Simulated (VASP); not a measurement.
# Sn (Fd-3m) in VASP: further runs

Runs on Sn. Level: r2SCAN. Tasks: single point.

All numbers are computed with VASP 6.6.1; they aren't measurements. Logs are shortened: lines on timing, memory, paths and dates and some standing lists are left out, and cuts for length are marked.

**1. The cell of the first run**

It takes space group Fd-3m (No. 227, cubic). The conventional cell has a = 6.568 Å, b = 6.568 Å, c = 6.568 Å, α = 90.00°, β = 90.00°, γ = 90.00°. Sn (site symmetry -43m) has 4 Sn at 2.84 Å within 3.7 Å.

This isn't the form of Sn at room conditions, which is tetragonal (white tin).

**2. Single point, r2SCAN**

Contents of POSCAR:

```
Sn
1.0
    0.0000000000      3.2840539893      3.2840539893
    3.2840539893      0.0000000000      3.2840539893
    3.2840539893      3.2840539893      0.0000000000
Sn
2
Direct
    0.5000000000      0.5000000000      0.5000000000
    0.7500000000      0.7500000000      0.7500000000
```

Contents of INCAR.step1:

```
SYSTEM = Sn
ALGO = Normal ; EDIFF = 1E-4
ENCUT = 520 ; GGA = PE
ISMEAR = 1 ; LASPH = .TRUE.
LCHARG = .FALSE. ; LREAL = .FALSE.
LWAVE = .TRUE. ; NBANDS = 21
NELM = 100 ; PREC = Accurate
SIGMA = 0.2
```

Contents of INCAR.step2:

```
SYSTEM = Sn
ALGO = Normal ; EDIFF = 1E-6
ENCUT = 520 ; ISIF = 2
ISMEAR = 1 ; ISTART = 1
LASPH = .TRUE. ; LCHARG = .FALSE.
LMIXTAU = .TRUE. ; LREAL = .FALSE.
LWAVE = .FALSE. ; METAGGA = R2SCAN
NBANDS = 21 ; NELM = 100
PREC = Accurate ; SIGMA = 0.2
```

Contents of KPOINTS:

```
k-points
0
G
  8 8 8
  0 0 0
```

Potentials or basis: VASP PAW PBE potentials, release 64 (Sn_d).

Launch:

```sh
cat potpaw_PBE.64/Sn_d/POTCAR > POTCAR
cp INCAR.step1 INCAR
mpirun -np 1 vasp_std > vasp.out
cp INCAR.step2 INCAR
mpirun -np 1 vasp_std > vasp.out
```

OUTCAR:

```text
SYSTEM = Sn
   EDIFF = 1E-6
   ENCUT = 520
   ISIF = 2
   ISMEAR = 1
   ISTART = 1
   LASPH = .TRUE.
   LREAL = .FALSE.
   METAGGA = R2SCAN
   NELM = 100
   PREC = Accurate

 ion  position               nearest neighbor table
   1  0.500  0.500  0.500-   2 2.84   2 2.84   2 2.84   2 2.84
   2  0.750  0.750  0.750-   1 2.84   1 2.84   1 2.84   1 2.84

  LATTYP: Found a face centered cubic cell.
 ALAT       =     6.5681079786

  Lattice vectors:

 A1 = (   0.0000000000,   3.2840539893,   3.2840539893)
 A2 = (   3.2840539893,   0.0000000000,   3.2840539893)
 A3 = (   3.2840539893,   3.2840539893,   0.0000000000)

Analysis of symmetry for initial positions (statically):
=====================================================================
 Subroutine PRICEL returns:
 Original cell was already a primitive cell.

 Routine SETGRP: Setting up the symmetry group for a
 face centered cubic supercell.

 Subroutine GETGRP returns: Found 48 space group operations
 (whereof 24 operations were pure point group operations)
 out of a pool of 48 trial point group operations.

The static configuration has the point symmetry T_d .
 The point group associated with its full space group is O_h .

Analysis of symmetry for dynamics (positions and initial velocities):
=====================================================================
 Subroutine PRICEL returns:
 Original cell was already a primitive cell.

 Routine SETGRP: Setting up the symmetry group for a
 face centered cubic supercell.

 Subroutine GETGRP returns: Found 48 space group operations
 (whereof 24 operations were pure point group operations)
 out of a pool of 48 trial point group operations.

The dynamic configuration has the point symmetry T_d .
 The point group associated with its full space group is O_h .

 Subroutine INISYM returns: Found 48 space group operations
 (whereof 24 operations are pure point group operations),
 and found     1 'primitive' translations

----------------------------------------------------------------------------------------

                                     Primitive cell

  volume of cell :      70.8371

  direct lattice vectors                    reciprocal lattice vectors
     0.000000000  3.284053989  3.284053989    -0.152250847  0.152250847  0.152250847
     3.284053989  0.000000000  3.284053989     0.152250847 -0.152250847  0.152250847
     3.284053989  3.284053989  0.000000000     0.152250847  0.152250847 -0.152250847

  length of vectors
[... 75 lines left out ...]
   ICHARG =      0    charge: 1-file 2-atom 10-const
   ISPIN  =      1    spin polarized calculation?
   LNONCOLLINEAR =      F non collinear calculations
   LSORBIT =      F    spin-orbit coupling
   LASPH  =      T    aspherical Exc in radial PAW
   ENCUT  =  520.0 eV  38.22 Ry    6.18 a.u.   8.64  8.64  8.64*2*pi/ulx,y,z
   NELM   =    100;   NELMIN=  2; NELMDL=  0     # of ELM steps
   EDIFF  = 0.1E-05   stopping-criterion for ELM
   LREAL  =      F    real-space projection
   EDIFFG = 0.1E-04   stopping-criterion for IOM
   NSW    =      0    number of steps for IOM
   IBRION =     -1    ionic relax: 0-MD 1-quasi-New 2-CG
   NFREE  =      0    steps in history (QN), initial steepest desc. (CG)
   ISIF   =      2    stress and relaxation
   ISYM   =      2    0-nonsym 1-usesym 2-fastsym
   POTIM  = 0.5000    time-step for ionic-motion
   TEBEG  =    0.0;   TEEND  =   0.0 temperature during run
   PSTRESS=    0.0 pullay stress
   NELECT =      28.0000    total number of electrons
   NUPDOWN=      -1.0000    fix difference up-down
   EMIN   =  10.00;   EMAX   =-10.00  energy-range for DOS
   EFERMI =   0.00;   METHOD = LEGACY
   ISMEAR =     1;   SIGMA  =   0.20  broadening in eV -4-tet -1-fermi 0-gaus
   EFERMI_NEDOS =   21; number of points for ismear=-14 and -15
   IALGO  =     38    algorithm
   IMIX   =      4    mixing-type and parameters
     AMIX     =   0.40;   BMIX     =  1.00
     AMIX_MAG =   1.60;   BMIX_MAG =  1.00
  volume/ion in A,a.u.               =      35.42       239.02
  Fermi-wavevector in a.u.,A,eV,Ry     =   1.201454  2.270419 19.639904  1.443492
  Thomas-Fermi vector in A             =   2.337263
   LORBIT       =      0    0 simple, 1 ext, 2 COOP (PROOUT), +10 PAW based schemes
   METAGGA = R2SCAN    functional components
   LHFCALC =     F    Hartree Fock is set to
   AEXX    =    0.0000 exact exchange contribution
   IVDW    =     0    specifies the selected vdW correction
   LEPSILON=     F    determine dielectric tensor
   LRPA    =     F    only Hartree local field effects (RPA)
 non-spin polarized calculation
 Methfessel and Paxton  Order N= 1 SIGMA  =   0.20
  energy-cutoff  :      520.00
  volume of cell :       70.84
 maximum number of plane-waves:      1924
   NGX = 17   NGY = 17   NGZ = 17

 number of electron      27.9999984 magnetization

 Free energy of the ion-electron system (eV)
  ---------------------------------------------------
  ext. energy  EPLUGINS =         0.00000000
  ---------------------------------------------------
  free energy    TOTEN  =       -49.48765599 eV

  energy without entropy =      -49.48890109  energy(sigma->0) =      -49.48807102

 E-fermi :   5.1575     XC(G=0):  -9.4209

 val. band max:        4.9240652748   @ k =   0.1250   0.0000   0.0000
 cond. band min:       5.2070462864   @ k =   0.0000   0.0000   0.0000
 fundamental gap:      0.2829810116
 Fermi energy:         5.1574789349

 k-point     1 :       0.0000    0.0000    0.0000
  band No.  band energies     occupation
      1     -17.1314      2.00000
      2     -17.1314      2.00000
      3     -17.1314      2.00000
      4     -17.0698      2.00000
      5     -17.0698      2.00000
      6     -16.7753      2.00000
[... 565 lines left out ...]
     20      14.1314      0.00000
     21      14.5988      0.00000

 [... further k-points ...]
[... 5 lines left out ...]
  --------------------------------------------------------------------------------------
  -------------------------------------------------------------------------------------
  Total       -0.0316500     -0.0316500     -0.0316500     -0.0000000      0.0000000     -0.0000000
  in kB       -0.7158518     -0.7158518     -0.7158518     -0.0000000      0.0000000     -0.0000000
  external PRESSURE =      -0.7158518 kB  Pullay stress =       0.0000000 kB

 VOLUME and BASIS-vectors are now :
 -----------------------------------------------------------------------------
  energy-cutoff  :      520.00
  volume of cell :       70.84
      direct lattice vectors                 reciprocal lattice vectors
     0.000000000  3.284053989  3.284053989    -0.152250847  0.152250847  0.152250847
     3.284053989  0.000000000  3.284053989     0.152250847 -0.152250847  0.152250847
     3.284053989  3.284053989  0.000000000     0.152250847  0.152250847 -0.152250847

 POSITION                                       TOTAL-FORCE (eV/Angst)
 -----------------------------------------------------------------------------------
      3.28405      3.28405      3.28405         0.000000      0.000000      0.000000
      4.92608      4.92608      4.92608        -0.000000     -0.000000     -0.000000
 -----------------------------------------------------------------------------------
    total drift:                                0.000000      0.000000      0.000000

  FREE ENERGIE OF THE ION-ELECTRON SYSTEM (eV)
  ---------------------------------------------------
  free  energy   TOTEN  =       -49.4876559884 eV

  energy  without entropy=      -49.4889010885  energy(sigma->0) =      -49.48807102
```

OSZICAR.step1:

```text
N       E                     dE             d eps       ncg     rms          rms(c)
DAV:   1     0.231577976836E+03    0.23158E+03   -0.14910E+04  1253   0.189E+03
DAV:   2     0.181223102195E+02   -0.21346E+03   -0.20857E+03  1238   0.460E+02
DAV:   3    -0.689510433361E+01   -0.25017E+02   -0.24899E+02  1438   0.142E+02
DAV:   4    -0.769612911419E+01   -0.80102E+00   -0.80075E+00  1383   0.287E+01
DAV:   5    -0.772358549859E+01   -0.27456E-01   -0.27456E-01  1802   0.516E+00    0.306E+00
DAV:   6    -0.768611274494E+01    0.37473E-01   -0.25297E-02  1665   0.200E+00    0.180E+00
DAV:   7    -0.766859132813E+01    0.17521E-01   -0.42041E-02  1313   0.213E+00    0.160E-01
DAV:   8    -0.767037439277E+01   -0.17831E-02   -0.56658E-03  1378   0.844E-01    0.493E-02
DAV:   9    -0.767078862949E+01   -0.41424E-03   -0.52698E-04  1076   0.161E-01    0.124E-02
DAV:  10    -0.767080733231E+01   -0.18703E-04   -0.40654E-05  1114   0.539E-02
   1 F= -.76708073E+01 E0= -.76705642E+01  d E =-.729504E-03
```

Wall time 2.7 min (1 thread of Intel Xeon Platinum 8259CL at 2.50GHz (Skylake/Cascade Lake), shared host); peak memory 0.22 GiB.

What came out:

| Quantity | Value |
| --- | --- |
| Free energy | -49.4877 eV |
| Pressure | -0.1 GPa |
| Band gap on the k mesh | zero (filled and empty bands touch) |

Caveat: the PAW data sets were made with another functional, which shifts forces and pressure a little; spin-orbit coupling is left out, which moves the levels of the heavy elements.

**3. Single point, r2SCAN**

POSCAR is that of step 2.

Contents of INCAR.step1:

```
ALGO = Normal ; EDIFF = 1E-4
ENCUT = 520 ; GGA = PE
ISMEAR = 1 ; LASPH = T
LCHARG = F ; LREAL = F
LWAVE = T ; NBANDS = 21
NELM = 60 ; PREC = Accurate
SIGMA = 0.3
```

Contents of INCAR.step2:

```
ALGO = Normal ; EDIFF = 1E-6
ENCUT = 520 ; ISIF = 2
ISMEAR = 1 ; ISTART = 1
LASPH = T ; LCHARG = F
LMIXTAU = T ; LREAL = F
LWAVE = F ; METAGGA = R2SCAN
NBANDS = 21 ; NELM = 60
PREC = Accurate ; SIGMA = 0.3
```

Contents of KPOINTS:

```
k-points
0
Gamma
  8 8 8
```

Potentials or basis: VASP PAW PBE potentials, release 64 (Sn_d).

Launch:

```sh
cat potpaw_PBE.64/Sn_d/POTCAR > POTCAR
cp INCAR.step1 INCAR
mpirun -np 1 vasp_std > vasp.out
cp INCAR.step2 INCAR
mpirun -np 1 vasp_std > vasp.out
```

OUTCAR:

```text
EDIFF = 1E-6
   ENCUT = 520
   ISIF = 2
   ISMEAR = 1
   ISTART = 1
   LASPH = T
   LREAL = F
   METAGGA = R2SCAN
   NELM = 60
   PREC = Accurate

 ion  position               nearest neighbor table
   1  0.500  0.500  0.500-   2 2.84   2 2.84   2 2.84   2 2.84
   2  0.750  0.750  0.750-   1 2.84   1 2.84   1 2.84   1 2.84

  LATTYP: Found a face centered cubic cell.
 ALAT       =     6.5681079786

  Lattice vectors:

 A1 = (   0.0000000000,   3.2840539893,   3.2840539893)
 A2 = (   3.2840539893,   0.0000000000,   3.2840539893)
 A3 = (   3.2840539893,   3.2840539893,   0.0000000000)
[... 189 lines left out ...]
      4     -17.0702      2.00000
      5     -17.0702      2.00000
      6     -16.7757      2.00000
[... 565 lines left out ...]
     20      14.1313      0.00000
     21      14.5985      0.00000

 [... further k-points ...]
[... 5 lines left out ...]
  --------------------------------------------------------------------------------------
  -------------------------------------------------------------------------------------
  Total       -0.0243432     -0.0243432     -0.0243432     -0.0000000      0.0000000     -0.0000000
  in kB       -0.5505878     -0.5505878     -0.5505878     -0.0000000      0.0000000     -0.0000000
  external PRESSURE =      -0.5505878 kB  Pullay stress =       0.0000000 kB

 VOLUME and BASIS-vectors are now :
 -----------------------------------------------------------------------------
  energy-cutoff  :      520.00
  volume of cell :       70.84
      direct lattice vectors                 reciprocal lattice vectors
     0.000000000  3.284053989  3.284053989    -0.152250847  0.152250847  0.152250847
     3.284053989  0.000000000  3.284053989     0.152250847 -0.152250847  0.152250847
     3.284053989  3.284053989  0.000000000     0.152250847  0.152250847 -0.152250847

 POSITION                                       TOTAL-FORCE (eV/Angst)
 -----------------------------------------------------------------------------------
      3.28405      3.28405      3.28405        -0.000000     -0.000000     -0.000000
      4.92608      4.92608      4.92608         0.000000      0.000000      0.000000
 -----------------------------------------------------------------------------------
    total drift:                                0.000000      0.000000      0.000000

  FREE ENERGIE OF THE ION-ELECTRON SYSTEM (eV)
  ---------------------------------------------------
  free  energy   TOTEN  =       -49.4871748142 eV

  energy  without entropy=      -49.4880834828  energy(sigma->0) =      -49.48747770
```

OUTCAR.step1:

```text
EDIFF = 1E-4
   ENCUT = 520
   GGA = PE
   ISMEAR = 1
   LASPH = T
[... 798 lines left out ...]
 -----------------------------------------------------------------------------------
      3.28405      3.28405      3.28405        -0.000000      0.000000      0.000000
      4.92608      4.92608      4.92608         0.000000     -0.000000     -0.000000
 -----------------------------------------------------------------------------------
    total drift:                                0.000000      0.000000      0.000000

  FREE ENERGIE OF THE ION-ELECTRON SYSTEM (eV)
  ---------------------------------------------------
  free  energy   TOTEN  =        -7.6713185038 eV

  energy  without entropy=       -7.6697916512  energy(sigma->0) =       -7.67080955
```

Wall time 3 min (1 thread of Intel Xeon Platinum 8259CL at 2.50GHz (Skylake/Cascade Lake), shared host); peak memory 0.22 GiB.

Results:

* Free energy: -49.4872 eV
* Pressure: -0.1 GPa
* Band gap on the k mesh: zero (filled and empty bands touch)

Levels at points of the mesh, in eV from the Fermi level:
| k point | band 12 | band 13 | band 14 | band 15 | band 16 | band 17 |
| --- | --- | --- | --- | --- | --- | --- |
| (0.00, 0.00, 0.00) | -0.57 | 0.06 | 0.06 | 0.06 | 2.27 | 2.27 |
| (0.50, 0.00, 0.00) | -6.40 | -1.16 | -1.16 | 0.11 | 3.40 | 3.40 |
| (0.50, 0.50, 0.00) | -7.68 | -2.51 | -2.51 | 1.01 | 1.01 | 7.97 |

Caveat: the PAW data sets were made with another functional, which shifts forces and pressure a little; spin-orbit coupling is left out, which moves the levels of the heavy elements.

**4. Single point, r2SCAN**

POSCAR is that of step 3.

Contents of INCAR.step1:

```
PREC = Accurate ; ENCUT = 520
ISMEAR = 1 ; SIGMA = 0.6
LREAL = F ; LASPH = T
NELM = 60 ; NBANDS = 21
GGA = PE ; ALGO = Normal
EDIFF = 1E-4 ; LWAVE = T
LCHARG = F
```

Contents of INCAR.step2:

```
PREC = Accurate ; ENCUT = 520
EDIFF = 1E-6 ; ISMEAR = 1
SIGMA = 0.6 ; LREAL = F
LASPH = T ; NELM = 60
ALGO = Normal ; ISIF = 2
LWAVE = F ; LCHARG = F
METAGGA = R2SCAN ; LMIXTAU = T
NBANDS = 21 ; ISTART = 1
```

Contents of KPOINTS:

```
Automatic mesh
0
Gamma
  8 8 8
```

Potentials or basis: VASP PAW PBE potentials, release 64 (Sn_d).

Launch:

```sh
cat potpaw_PBE.64/Sn_d/POTCAR > POTCAR
cp INCAR.step1 INCAR
mpirun -np 1 vasp_std > vasp.out
cp INCAR.step2 INCAR
mpirun -np 1 vasp_std > vasp.out
```

OUTCAR:

```text
PREC = Accurate
   ENCUT = 520
   EDIFF = 1E-6
   ISMEAR = 1
   LREAL = F
   LASPH = T
   NELM = 60
   ISIF = 2
   METAGGA = R2SCAN
   ISTART = 1

 ion  position               nearest neighbor table
   1  0.500  0.500  0.500-   2 2.84   2 2.84   2 2.84   2 2.84
   2  0.750  0.750  0.750-   1 2.84   1 2.84   1 2.84   1 2.84

  LATTYP: Found a face centered cubic cell.
 ALAT       =     6.5681079786

  Lattice vectors:

 A1 = (   0.0000000000,   3.2840539893,   3.2840539893)
 A2 = (   3.2840539893,   0.0000000000,   3.2840539893)
 A3 = (   3.2840539893,   3.2840539893,   0.0000000000)

Analysis of symmetry for initial positions (statically):
=====================================================================
 Subroutine PRICEL returns:
 Original cell was already a primitive cell.

 Routine SETGRP: Setting up the symmetry group for a
 face centered cubic supercell.

 Subroutine GETGRP returns: Found 48 space group operations
 (whereof 24 operations were pure point group operations)
[... 152 lines left out ...]
  volume of cell :       70.84
 maximum number of plane-waves:      1924
   NGX = 17   NGY = 17   NGZ = 17

 number of electron      27.9999984 magnetization

 Free energy of the ion-electron system (eV)
  ---------------------------------------------------
  ext. energy  EPLUGINS =         0.00000000
  ---------------------------------------------------
  free energy    TOTEN  =       -49.48434233 eV

  energy without entropy =      -49.50100740  energy(sigma->0) =      -49.48989735

 E-fermi :   5.1820     XC(G=0):  -9.4215

 val. band max:        4.9233349373   @ k =   0.1250   0.0000   0.0000
 cond. band min:       5.2063154573   @ k =   0.0000   0.0000   0.0000
 fundamental gap:      0.2829805200
 Fermi energy:         5.1820103722

 k-point     1 :       0.0000    0.0000    0.0000
  band No.  band energies     occupation
      1     -17.1312      2.00000
      2     -17.1312      2.00000
      3     -17.1312      2.00000
      4     -17.0696      2.00000
      5     -17.0696      2.00000
      6     -16.7751      2.00000
[... 565 lines left out ...]
     20      14.1314     -0.00000
     21      14.5986     -0.00000

 [... further k-points ...]
[... 5 lines left out ...]
  --------------------------------------------------------------------------------------
  -------------------------------------------------------------------------------------
  Total       -0.0221466     -0.0221466     -0.0221466      0.0000000      0.0000000      0.0000000
  in kB       -0.5009061     -0.5009061     -0.5009061      0.0000000      0.0000000      0.0000000
  external PRESSURE =      -0.5009061 kB  Pullay stress =       0.0000000 kB

 VOLUME and BASIS-vectors are now :
 -----------------------------------------------------------------------------
  energy-cutoff  :      520.00
  volume of cell :       70.84
      direct lattice vectors                 reciprocal lattice vectors
     0.000000000  3.284053989  3.284053989    -0.152250847  0.152250847  0.152250847
     3.284053989  0.000000000  3.284053989     0.152250847 -0.152250847  0.152250847
     3.284053989  3.284053989  0.000000000     0.152250847  0.152250847 -0.152250847

 POSITION                                       TOTAL-FORCE (eV/Angst)
 -----------------------------------------------------------------------------------
      3.28405      3.28405      3.28405        -0.000000     -0.000000     -0.000000
      4.92608      4.92608      4.92608         0.000000      0.000000      0.000000
 -----------------------------------------------------------------------------------
    total drift:                                0.000000      0.000000      0.000000

  FREE ENERGIE OF THE ION-ELECTRON SYSTEM (eV)
  ---------------------------------------------------
  free  energy   TOTEN  =       -49.4843423290 eV

  energy  without entropy=      -49.5010074028  energy(sigma->0) =      -49.48989735
```

OUTCAR.step1:

```text
PREC = Accurate
   ENCUT = 520
   ISMEAR = 1
   LREAL = F
   LASPH = T
[... 798 lines left out ...]
 -----------------------------------------------------------------------------------
      3.28405      3.28405      3.28405        -0.000000     -0.000000     -0.000000
      4.92608      4.92608      4.92608         0.000000      0.000000      0.000000
 -----------------------------------------------------------------------------------
    total drift:                                0.000000      0.000000      0.000000

  FREE ENERGIE OF THE ION-ELECTRON SYSTEM (eV)
  ---------------------------------------------------
  free  energy   TOTEN  =        -7.6685386392 eV

  energy  without entropy=       -7.6913560679  energy(sigma->0) =       -7.67614445
```

Wall time 2.5 min (1 thread of Intel Xeon Platinum 8259CL at 2.50GHz (Skylake/Cascade Lake), shared host); peak memory 0.22 GiB.

Results:

```yaml
Free_energy: -49.4843 eV
Pressure: -0.1 GPa
Band_gap_on_the_k_mesh: zero (filled and empty bands touch)
```

Levels at points of the mesh, in eV from the Fermi level:
```csv
k point,band 11,band 12,band 13,band 14,band 15,band 16,band 17,band 18
"(0.00, 0.00, 0.00)",-10.87,-0.60,0.02,0.02,0.02,2.24,2.24,2.24
"(0.50, 0.00, 0.00)",-9.22,-6.44,-1.19,-1.19,0.08,3.37,3.37,5.98
"(0.50, 0.50, 0.00)",-7.71,-7.71,-2.54,-2.54,0.98,0.98,7.94,7.94
```

Caveat: so wide a smearing shifts energies and pressures; the PAW data sets were made with another functional, which shifts forces and pressure a little; spin-orbit coupling is left out, which moves the levels of the heavy elements.

(Continued in part 2 of 2.)

The gap in the log of VASP goes by the Fermi energy; the results here count the filled bands.